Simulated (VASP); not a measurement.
# FeSi2 (P4/mmm) in VASP: relaxation of cell and atoms with PBEsol

Aim: the relaxation of cell and atoms of FeSi2 with PBEsol.

All numbers are computed with VASP 6.6.1; they aren't measurements. Logs are shortened: lines on timing, memory, paths and dates and some standing lists are left out, and cuts for length are marked.

## 1. The cell of the first run

It takes space group P4/mmm (No. 123, tetragonal). The conventional cell has a = 2.625 Å, b = 2.625 Å, c = 5.022 Å, α = 90.00°, β = 90.00°, γ = 90.00°. Fe (site symmetry 4/mmm) has 8 Si at 2.31 Å and 4 Fe at 2.62 Å within 3.0 Å. Within 3.0 Å of Si (site symmetry 4mm) lie 6 Si at 2.28 to 2.74 Å and 4 Fe at 2.31 Å.

## 2. Relaxation of cell and atoms, PBEsol, target pressure 12 GPa, at which the enthalpy is minimised

INCAR reads:

```
PREC = Accurate
ENCUT = 600
EDIFF = 1E-6
ISMEAR = 0
SIGMA = 0.1
LREAL = False
LASPH = True
NELM = 80
ALGO = Normal
ISIF = 3
LWAVE = False
LCHARG = False
GGA = PS
IBRION = 2
NSW = 70
EDIFFG = -0.008
PSTRESS = 120.0
```

KPOINTS reads:

```
regular mesh
0
Gamma
  16 16 8
```

POSCAR reads:

```
FeSi2
1.0
    2.6246754206      0.0000000000      0.0000000000
    0.0000000000      2.6246754206      0.0000000000
    0.0000000000      0.0000000000      5.0217469703
Fe Si
1 2
Direct
    0.0000000000      0.0000000000      0.0000000000
    0.5000000000      0.5000000000      0.2725307759
    0.5000000000      0.5000000000      0.7274692241
```

Potentials or basis: VASP PAW PBE potentials, release 64 (Fe, Si).

On the command line:

```bash
> cat potpaw_PBE.64/Fe/POTCAR potpaw_PBE.64/Si/POTCAR > POTCAR
> mpirun -np 1 vasp_std > vasp.out
```

OUTCAR:

```text
PREC = Accurate
   ENCUT = 600
   EDIFF = 1E-6
   ISMEAR = 0
   LREAL = False
   LASPH = True
   NELM = 80
   ISIF = 3
   GGA = PS
   IBRION = 2
   NSW = 70
   EDIFFG = -0.008
   PSTRESS = 120.0

 ion  position               nearest neighbor table
   1  0.000  0.000  0.000-   2 2.31   3 2.31   2 2.31   3 2.31   2 2.31   3 2.31   2 2.31   3 2.31

   2  0.500  0.500  0.273-   3 2.28   1 2.31   1 2.31   1 2.31   1 2.31   3 2.74
   3  0.500  0.500  0.727-   2 2.28   1 2.31   1 2.31   1 2.31   1 2.31   2 2.74

  LATTYP: Found a simple tetragonal cell.
 ALAT       =     2.6246754206
 C/A-ratio  =     1.9132830410

  Lattice vectors:

 A1 = (   2.6246754206,   0.0000000000,   0.0000000000)
 A2 = (   0.0000000000,   2.6246754206,   0.0000000000)
 A3 = (   0.0000000000,   0.0000000000,   5.0217469703)

Analysis of symmetry for initial positions (statically):
=====================================================================
 Subroutine PRICEL returns:
 Original cell was already a primitive cell.

 Routine SETGRP: Setting up the symmetry group for a
 simple tetragonal supercell.

 Subroutine GETGRP returns: Found 16 space group operations
 (whereof 16 operations were pure point group operations)
 out of a pool of 16 trial point group operations.

The static configuration has the point symmetry D_4h.

Analysis of symmetry for dynamics (positions and initial velocities):
=====================================================================
 Subroutine PRICEL returns:
 Original cell was already a primitive cell.

 Routine SETGRP: Setting up the symmetry group for a
 simple tetragonal supercell.

 Subroutine GETGRP returns: Found 16 space group operations
 (whereof 16 operations were pure point group operations)
 out of a pool of 16 trial point group operations.

The dynamic configuration has the point symmetry D_4h.

 Subroutine INISYM returns: Found 16 space group operations
 (whereof 16 operations are pure point group operations),
 and found     1 'primitive' translations

----------------------------------------------------------------------------------------

                                     Primitive cell

  volume of cell :      34.5944

  direct lattice vectors                    reciprocal lattice vectors
     2.624675421  0.000000000  0.000000000     0.380999491  0.000000000  0.000000000
     0.000000000  2.624675421  0.000000000     0.000000000  0.380999491  0.000000000
     0.000000000  0.000000000  5.021746970     0.000000000  0.000000000  0.199133888

  length of vectors
[... 98 lines left out ...]
   EFERMI =   0.00;   METHOD = LEGACY
   ISMEAR =     0;   SIGMA  =   0.10  broadening in eV -4-tet -1-fermi 0-gaus
   EFERMI_NEDOS =   21; number of points for ismear=-14 and -15
   IALGO  =     38    algorithm
   IMIX   =      4    mixing-type and parameters
     AMIX     =   0.40;   BMIX     =  1.00
     AMIX_MAG =   1.60;   BMIX_MAG =  1.00
  volume/ion in A,a.u.               =      11.53        77.82
  Fermi-wavevector in a.u.,A,eV,Ry     =   1.266036  2.392462 21.808069  1.602848
  Thomas-Fermi vector in A             =   2.399258
   LORBIT       =      0    0 simple, 1 ext, 2 COOP (PROOUT), +10 PAW based schemes
   GGA     = PS    functional components
   LHFCALC =     F    Hartree Fock is set to
   AEXX    =    0.0000 exact exchange contribution
   IVDW    =     0    specifies the selected vdW correction
   LEPSILON=     F    determine dielectric tensor
   LRPA    =     F    only Hartree local field effects (RPA)
 conjugate gradient relaxation of ions
 non-spin polarized calculation
 Gauss-broadening in eV      SIGMA  =   0.10
  energy-cutoff  :      600.00
  volume of cell :       34.59
 maximum number of plane-waves:      1189
 NGX is ok and might be reduce to    24

--------------------------------------- Ionic step        1  -------------------------------------------

 number of electron      16.0000002 magnetization

 Free energy of the ion-electron system (eV)
  ---------------------------------------------------
  ext. energy  EPLUGINS =         0.00000000
  ---------------------------------------------------
  free energy    TOTEN  =       -21.87409678 eV

  energy without entropy =      -21.86953584  energy(sigma->0) =      -21.87181631

------------------------ aborting loop because EDIFF is reached ----------------------------------------

  FORCE on cell =-STRESS in cart. coord.  units (eV):
  Direction    XX          YY          ZZ          XY          YZ          ZX
  --------------------------------------------------------------------------------------
  -------------------------------------------------------------------------------------
  Total        2.7505086      2.7505086      3.0624822      0.0000000      0.0000000      0.0000000
  in kB      127.3847845    127.3847845    141.8332730      0.0000000      0.0000000      0.0000000
  external PRESSURE =      12.2009473 kB  Pullay stress =     120.0000000 kB
[... 143 lines left out ...]
--------------------------------------- Ionic step        5  -------------------------------------------

 number of electron      16.0000002 magnetization

 Free energy of the ion-electron system (eV)
  ---------------------------------------------------
  ext. energy  EPLUGINS =         0.00000000
  ---------------------------------------------------
  free energy    TOTEN  =       -21.88457988 eV

  energy without entropy =      -21.87986057  energy(sigma->0) =      -21.88222023

 E-fermi :  10.7426     XC(G=0): -12.3716

 val. band max:       10.7253203006   @ k =   0.4375   0.2500   0.0000
 cond. band min:      10.7473057775   @ k =   0.3750   0.1875   0.0000
 fundamental gap:      0.0219854769
 Fermi energy:        10.7426227974

 k-point     1 :       0.0000    0.0000    0.0000
  band No.  band energies     occupation
      1      -3.7142      2.00000
      2       1.2730      2.00000
      3       2.3464      2.00000
      4       6.8889      2.00000
      5       8.8829      2.00000
      6       9.1678      2.00000
      7       9.1678      2.00000
      8      10.1494      2.00000
      9      15.7239      0.00000
     10      15.7239      0.00000
     11      17.4278      0.00000
     12      17.9485      0.00000
[... 331 lines left out ...]
 k-point    24 :       0.5000    0.1250    0.0000
  band No.  band energies     occupation
      1       0.8325      2.00000
      2       2.7050      2.00000
      3       3.7565      2.00000
      4       6.0219      2.00000
      5       6.5670      2.00000
      6       7.5914      2.00000
      7       8.7532      2.00000
      8       9.9195      2.00000
      9      10.8276      0.22933
     10      12.4740      0.00000
     11      13.1790      0.00000
     12      16.3346      0.00000

 [... further k-points ...]
[... 5 lines left out ...]
  --------------------------------------------------------------------------------------
  -------------------------------------------------------------------------------------
  Total        2.5968657      2.5968657      2.6106540      0.0000000      0.0000000      0.0000000
  in kB      119.8774370    119.8774370    120.5139373      0.0000000      0.0000000      0.0000000
  external PRESSURE =       0.0896038 kB  Pullay stress =     120.0000000 kB
[... 22 lines left out ...]
  energy  without entropy=      -21.8798605708  energy(sigma->0) =      -21.88222023

  enthalpy is  TOTEN    =       -19.2850591753 eV   P V=        2.5995207063

 reached required accuracy - stopping structural energy minimisation
```

CONTCAR:

```text
FeSi2
   1.00000000000000
     2.6234609109822711    0.0000000000000000    0.0000000000000000
     0.0000000000000000    2.6234609109822711    0.0000000000000000
    -0.0000000000000000    0.0000000000000000    5.0428194834478779
  Fe              Si
     1     2
Direct
     0.0000000000000000    0.0000000000000000    0.0000000000000000
     0.5000000000000000    0.5000000000000000    0.2736745501606749
     0.5000000000000000    0.5000000000000000    0.7263254498393250

  0.00000000E+00  0.00000000E+00  0.00000000E+00
  0.00000000E+00  0.00000000E+00  0.00000000E+00
  0.00000000E+00  0.00000000E+00  0.00000000E+00
```

Run time: 7.1 min. Hardware: 1 thread of Intel Xeon 8259CL, shared host; peak memory 0.27 GiB.

Results:

| Item | Value |
| --- | --- |
| Free energy | -21.8846 eV |
| Relaxed volume | 11.57 Å³/atom |
| Relaxed cell | a = 2.623 Å, b = 2.623 Å, c = 5.043 Å, α = 90.00°, β = 90.00°, γ = 90.00° |
| Space group after relaxing (to 0.1 Å) | P4/mmm (No. 123) |
| Energy change on relaxing (the run minimises the enthalpy) | -3.5 meV/atom |
| Ionic steps | 5 |
| Pressure after relaxing | 12.0 GPa |
| Largest force after relaxing | 0.006 eV/Å |
| Band gap on the k mesh | zero (bands 8 and 9 overlap by 0.50 eV) |

Forces on the atoms (eV/Å):
```
Fe   0.000  0.000  0.000
Si   0.000  0.000 -0.006
Si   0.000  0.000  0.006
```

The path:
```tsv
step	energy change (eV)	largest force (eV/Å)	pressure (GPa)	volume (Å³)
1	0.0000	0.1934	13.22	34.59
2	-0.0318	0.1794	9.44	35.04
3	-0.0160	0.0276	11.60	34.78
4	-0.0094	0.0124	12.09	34.69
5	-0.0105	0.0062	12.01	34.71
```

Final structure:
```xyz
3
Lattice="2.6235 0.0000 0.0000 0.0000 2.6235 0.0000 0.0000 0.0000 5.0428" Properties=species:S:1:pos:R:3 pbc="T T T"
Fe    0.0000    0.0000    0.0000
Si    1.3117    1.3117    1.3801
Si    1.3117    1.3117    3.6627
```

Caveat: the cell is relaxed towards a set pressure, so the run minimises the enthalpy, not the energy; the PAW data sets were made with another functional, which shifts forces and pressure a little; the run has no spin polarisation. Spin polarisation is off, so any magnetic state and its effect on volume and gap are missing.

The gap in the log of VASP goes by the Fermi energy; the results here count the filled bands.